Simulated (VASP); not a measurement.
# Al3Pd (Cmc2_1) in VASP: notebook

Al3Pd is run at these levels: PBE; tasks: single point.

All numbers are computed with VASP 6.6.1; they aren't measurements. Logs are shortened: lines on timing, memory, paths and dates and some standing lists are left out, and cuts for length are marked.

**1. The cell of the first run**

It takes space group Cmc2_1 (No. 36, orthorhombic). The conventional cell has a = 5.259 Å, b = 6.527 Å, c = 7.697 Å, α = 90.00°, β = 90.00°, γ = 90.00°. Within 3.4 Å of Al (site symmetry 1) lie 3 Pd at 2.55 to 2.82 Å and 8 Al at 2.56 to 3.26 Å. Al (site symmetry m) has 8 Al at 2.68 to 3.04 Å and 3 Pd at 2.69 to 2.77 Å within 3.5 Å. Within 3.4 Å of Pd (site symmetry m) lie 9 Al at 2.55 to 2.82 Å.

**2. Single point, PBE**

INCAR

```
SYSTEM = Al3Pd
  PREC = Accurate
  ENCUT = 520
  EDIFF = 1E-6
  ISMEAR = 0
  SIGMA = 0.1
  LREAL = .FALSE.
  LASPH = .TRUE.
  NELM = 80
  ALGO = Fast
  ISIF = 2
  LWAVE = .FALSE.
  LCHARG = .FALSE.
  GGA = PE
  NBANDS = 29
```

KPOINTS

```
regular mesh
0
G
  4 4 2
  0 0 0
```

POSCAR

```
Al3Pd
1.0
    2.6294912180     -3.2637288973      0.0000000000
    2.6294912180      3.2637288973      0.0000000000
    0.0000000000      0.0000000000      7.6965499521
Al Pd
6 2
Direct
    0.0389252452      0.4481154577      0.7582996389
    0.9610747548      0.5518845423      0.2582996389
    0.5518845423      0.9610747548      0.7582996389
    0.4481154577      0.0389252452      0.2582996389
    0.5060825057      0.4939174943      0.0083037069
    0.4939174943      0.5060825057      0.5083037069
    0.0836492986      0.9163507014      0.9752566030
    0.9163507014      0.0836492986      0.4752566030
```

Potentials or basis: VASP PAW PBE potentials, release 64 (Al, Pd).

The run is started by

```console
cat potpaw_PBE.64/Al/POTCAR potpaw_PBE.64/Pd/POTCAR > POTCAR
mpirun -np 1 vasp_std > vasp.out
```

OUTCAR:

```text
SYSTEM = Al3Pd
   PREC = Accurate
   ENCUT = 520
   EDIFF = 1E-6
   ISMEAR = 0
   LREAL = .FALSE.
   LASPH = .TRUE.
   NELM = 80
   ISIF = 2
   GGA = PE

 ion  position               nearest neighbor table
   1  0.039  0.448  0.758-   7 2.55   3 2.56   8 2.65   6 2.68   3 2.70   5 2.72   7 2.82   5 2.98
                             6 3.04   3 3.26   3 3.26
   2  0.961  0.552  0.258-   8 2.55   4 2.56   7 2.65   5 2.68   4 2.70   6 2.72   8 2.82   6 2.98
                             5 3.04   4 3.26   4 3.26
   3  0.552  0.961  0.758-   7 2.55   1 2.56   8 2.65   6 2.68   1 2.70   5 2.72   7 2.82   5 2.98
                             6 3.04   1 3.26   1 3.26
   4  0.448  0.039  0.258-   8 2.55   2 2.56   7 2.65   5 2.68   2 2.70   6 2.72   8 2.82   6 2.98
                             5 3.04   2 3.26   2 3.26
   5  0.506  0.494  0.008-   2 2.68   4 2.68   7 2.69   7 2.69   1 2.72   3 2.72   7 2.77   3 2.98
                             1 2.98   4 3.04   2 3.04
   6  0.494  0.506  0.508-   1 2.68   3 2.68   8 2.69   8 2.69   4 2.72   2 2.72   8 2.77   2 2.98
                             4 2.98   1 3.04   3 3.04
   7  0.084  0.916  0.975-   1 2.55   3 2.55   2 2.65   4 2.65   5 2.69   5 2.69   5 2.77   3 2.82
                             1 2.82
   8  0.916  0.084  0.475-   2 2.55   4 2.55   3 2.65   1 2.65   6 2.69   6 2.69   6 2.77   2 2.82
                             4 2.82

  LATTYP: Found a base centered orthorhombic cell.
 ALAT       =     5.2589824360
 B/A-ratio  =     1.2412016724
 C/A-ratio  =     1.4635055442

  Lattice vectors:

 A1 = (   2.6294912180,  -3.2637288973,   0.0000000000)
 A2 = (   2.6294912180,   3.2637288973,   0.0000000000)
 A3 = (   0.0000000000,   0.0000000000,   7.6965499521)

Analysis of symmetry for initial positions (statically):
=====================================================================
 Subroutine PRICEL returns:
 Original cell was already a primitive cell.

 Routine SETGRP: Setting up the symmetry group for a
 base centered orthorhombic supercell.

 Subroutine GETGRP returns: Found  4 space group operations
 (whereof  2 operations were pure point group operations)
 out of a pool of  8 trial point group operations.

The static configuration has the point symmetry C_1h.
 The point group associated with its full space group is C_2v.

Analysis of symmetry for dynamics (positions and initial velocities):
=====================================================================
 Subroutine PRICEL returns:
 Original cell was already a primitive cell.

[... 115 lines left out ...]
   ISIF   =      2    stress and relaxation
   ISYM   =      2    0-nonsym 1-usesym 2-fastsym
   POTIM  = 0.5000    time-step for ionic-motion
   TEBEG  =    0.0;   TEEND  =   0.0 temperature during run
   PSTRESS=    0.0 pullay stress
   NELECT =      38.0000    total number of electrons
   NUPDOWN=      -1.0000    fix difference up-down
   EMIN   =  10.00;   EMAX   =-10.00  energy-range for DOS
   EFERMI =   0.00;   METHOD = LEGACY
   ISMEAR =     0;   SIGMA  =   0.10  broadening in eV -4-tet -1-fermi 0-gaus
   EFERMI_NEDOS =   21; number of points for ismear=-14 and -15
   IALGO  =     68    algorithm
   IMIX   =      4    mixing-type and parameters
     AMIX     =   0.40;   BMIX     =  1.00
     AMIX_MAG =   1.60;   BMIX_MAG =  1.00
  volume/ion in A,a.u.               =      16.51       111.43
  Fermi-wavevector in a.u.,A,eV,Ry     =   1.080684  2.042197 15.889944  1.167878
  Thomas-Fermi vector in A             =   2.216681
   LORBIT       =      0    0 simple, 1 ext, 2 COOP (PROOUT), +10 PAW based schemes
   GGA     = PE    functional components
   LHFCALC =     F    Hartree Fock is set to
   AEXX    =    0.0000 exact exchange contribution
   IVDW    =     0    specifies the selected vdW correction
   LEPSILON=     F    determine dielectric tensor
   LRPA    =     F    only Hartree local field effects (RPA)
 non-spin polarized calculation
 RMM-DIIS sequential band-by-band and
 Gauss-broadening in eV      SIGMA  =   0.10
  energy-cutoff  :      520.00
  volume of cell :      132.10
 maximum number of plane-waves:      3584
   NGX = 15   NGY = 15   NGZ = 29

 number of electron      38.0000004 magnetization

 Free energy of the ion-electron system (eV)
  ---------------------------------------------------
  ext. energy  EPLUGINS =         0.00000000
  ---------------------------------------------------
  free energy    TOTEN  =       -35.85510237 eV

  energy without entropy =      -35.85481789  energy(sigma->0) =      -35.85496013

 E-fermi :   8.2858     XC(G=0): -10.6992

 val. band max:        8.1072120359   @ k =   0.5000  -0.0000   0.0000
 cond. band min:       8.4490497360   @ k =   0.5000   0.5000   0.0000
 fundamental gap:      0.3418377001
 Fermi energy:         8.2858417128

 k-point     1 :       0.0000    0.0000    0.0000
  band No.  band energies     occupation
      1      -2.1745      2.00000
      2      -0.0313      2.00000
      3       0.6333      2.00000
      4       3.3928      2.00000
      5       3.4346      2.00000
      6       3.6306      2.00000
[... 437 lines left out ...]
     28      15.8269      0.00000
     29      15.9785      0.00000

------------------------ aborting loop because EDIFF is reached ----------------------------------------

  FORCE on cell =-STRESS in cart. coord.  units (eV):
  Direction    XX          YY          ZZ          XY          YZ          ZX
  --------------------------------------------------------------------------------------
  -------------------------------------------------------------------------------------
  Total       -0.1357971      0.1886492      0.0732565      0.0000000      0.0000000      0.0000000
  in kB       -1.6469835      2.2879880      0.8884738      0.0000000      0.0000000      0.0000000
  external PRESSURE =       0.5098261 kB  Pullay stress =       0.0000000 kB

 VOLUME and BASIS-vectors are now :
 -----------------------------------------------------------------------------
  energy-cutoff  :      520.00
  volume of cell :      132.10
      direct lattice vectors                 reciprocal lattice vectors
     2.629491218 -3.263728897  0.000000000     0.190150854 -0.153198999  0.000000000
     2.629491218  3.263728897  0.000000000     0.190150854  0.153198999  0.000000000
     0.000000000  0.000000000  7.696549952     0.000000000  0.000000000  0.129928345

 POSITION                                       TOTAL-FORCE (eV/Angst)
 -----------------------------------------------------------------------------------
      1.28067      1.33549      5.83629        -0.037910      0.003690      0.000904
      3.97831     -1.33549      1.98802         0.037910     -0.003690      0.000904
      3.97831      1.33549      5.83629         0.037910      0.003690      0.000904
      1.28067     -1.33549      1.98802        -0.037910     -0.003690      0.000904
      2.62949     -0.03970      0.06391        -0.000000      0.007095     -0.021055
      2.62949      0.03970      3.91218        -0.000000     -0.007095     -0.021055
      2.62949      2.71771      7.50611        -0.000000      0.023264      0.019247
      2.62949     -2.71771      3.65784        -0.000000     -0.023264      0.019247
 -----------------------------------------------------------------------------------
    total drift:                                0.000000      0.000000      0.001151

  FREE ENERGIE OF THE ION-ELECTRON SYSTEM (eV)
  ---------------------------------------------------
  free  energy   TOTEN  =       -35.8551023668 eV

  energy  without entropy=      -35.8548178898  energy(sigma->0) =      -35.85496013
```

stdout:

```text
POSCAR found type information on POSCAR AlPd
 POSCAR found :  2 types and       8 ions
 scaLAPACK will be used
 LDA part: xc-table for (Slater+PW92), standard interpolation
 POSCAR, INCAR and KPOINTS ok, starting setup
 FFT: planning ... GRIDC
 FFT: planning ... GRID_SOFT
 FFT: planning ... GRID
 WAVECAR not read
 entering main loop
```

It took 36 s on 1 thread of Intel Xeon 6975P-C (Granite Rapids), shared host; peak memory 0.25 GiB.

Results:

* Free energy: -35.8551 eV
* Pressure: 0.1 GPa
* Largest force: 0.038 eV/Å
* Band gap on the k mesh: zero (bands 19 and 20 overlap by 2.78 eV)

Forces on the atoms (eV/Å):
```
Al  -0.038  0.004  0.001
Al   0.038 -0.004  0.001
Al   0.038  0.004  0.001
Al  -0.038 -0.004  0.001
Al   0.000  0.007 -0.021
Al   0.000 -0.007 -0.021
Pd   0.000  0.023  0.019
Pd   0.000 -0.023  0.019
```

Stress tensor (GPa, compression positive):
```
-0.16  0.00  0.00
 0.00  0.23  0.00
 0.00  0.00  0.09
```

Levels at points of the mesh, in eV from the Fermi level:
| k point | band 17 | band 18 | band 19 | band 20 | band 21 | band 22 |
| --- | --- | --- | --- | --- | --- | --- |
| (0.00, 0.00, 0.00) | -0.43 | -0.31 | 0.87 | 1.05 | 1.30 | 1.87 |
| (0.50, 0.00, 0.00) | -0.70 | -0.18 | 0.84 | 1.38 | 1.50 | 1.58 |
| (0.50, 0.50, 0.00) | -2.52 | -2.22 | -1.89 | -1.84 | 0.16 | 0.22 |
| (0.00, 0.00, 0.50) | -1.19 | -1.19 | 0.85 | 0.85 | 1.68 | 1.68 |
| (0.50, 0.00, 0.50) | -1.27 | -1.27 | -0.44 | -0.44 | 1.14 | 1.14 |
| (0.50, 0.50, 0.50) | -2.63 | -2.63 | -1.16 | -1.16 | 0.63 | 0.63 |

Caveat: the k points lie up to 0.41 Å⁻¹ apart, too coarse for converged energies and pressures of a metal.

(Continued in part 2 of 2.)

The gap in the log of VASP goes by the Fermi energy; the results here count the filled bands.